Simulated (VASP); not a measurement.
## Ge: single point with r2SCAN

Crystal: Ge.

```
Ge
1.0
     2.87999    2.87999    0.00000
    -2.87999    2.87999    0.00000
     0.00000    0.00000    5.33436
Ge
4
Direct
  0.50000 0.50000 0.50000
  0.50000 0.00000 0.25000
  0.00000 0.00000 0.00000
  0.00000 0.50000 0.75000
```

This cell differs from its parent crystal: uniaxial strain along c: -6.0 %.

| Property | Result |
| --- | --- |
| Program | VASP 6.6.1 |
| Task | single point |
| Functional | r2SCAN |
| Potentials or basis | VASP PAW PBE potentials, release 64 (Ge_d) |
| Cutoff | 520 eV |
| k mesh | 10 × 10 × 6 |
| Occupations | gaussian, width 0.02 eV |
| Spin | no spin polarisation |
| Dipole correction | no |
| Further INCAR settings | ALGO = Normal; EDIFF = 1e-07; NBANDS = 36 |

| Item | Value |
| --- | --- |
| Pressure | 2.5 GPa |
| Band gap on the k mesh | zero (bands 28 and 29 overlap by 0.15 eV) |

Stress tensor (GPa, compression positive):
```
0.63 0.00 0.00
0.00 0.63 0.00
0.00 0.00 6.12
```

Levels at points of the mesh, in eV from the Fermi level:
| k point | band 25 | band 26 | band 27 | band 28 | band 29 | band 30 | band 31 | band 32 |
| --- | --- | --- | --- | --- | --- | --- | --- | --- |
| (0.00, 0.00, 0.00) | -3.91 | -0.44 | -0.44 | 0.15 | 0.28 | 0.28 | 0.33 | 2.23 |
| (0.50, 0.00, 0.00) | -4.05 | -4.05 | -2.25 | -2.25 | 1.59 | 1.59 | 4.97 | 4.97 |
| (0.50, 0.50, 0.00) | -3.34 | -3.34 | -3.34 | -3.34 | 0.94 | 0.94 | 0.94 | 0.94 |
| (0.00, 0.00, 0.50) | -2.71 | -2.71 | -2.71 | -2.71 | 0.47 | 0.47 | 2.97 | 2.97 |
| (0.50, 0.00, 0.50) | -2.10 | -2.10 | -1.41 | -1.41 | 0.16 | 0.16 | 3.53 | 3.53 |
| (0.50, 0.50, 0.50) | -4.41 | -4.41 | -4.41 | -4.41 | 5.25 | 5.25 | 5.25 | 5.25 |

Run time: 7.8 min on 1 thread of AMD EPYC 9R45 96-Core Processor (Zen 5), on a shared host, peak memory 0.29 GiB.

Caveat: the cell differs from its parent crystal (uniaxial strain along c: -6.0 %); the stress differs along the axes, from 1 to 6 GPa; semilocal functionals underestimate gaps, and a narrow one can read as zero; the PAW data sets were made with another functional, which shifts forces and pressure a little.
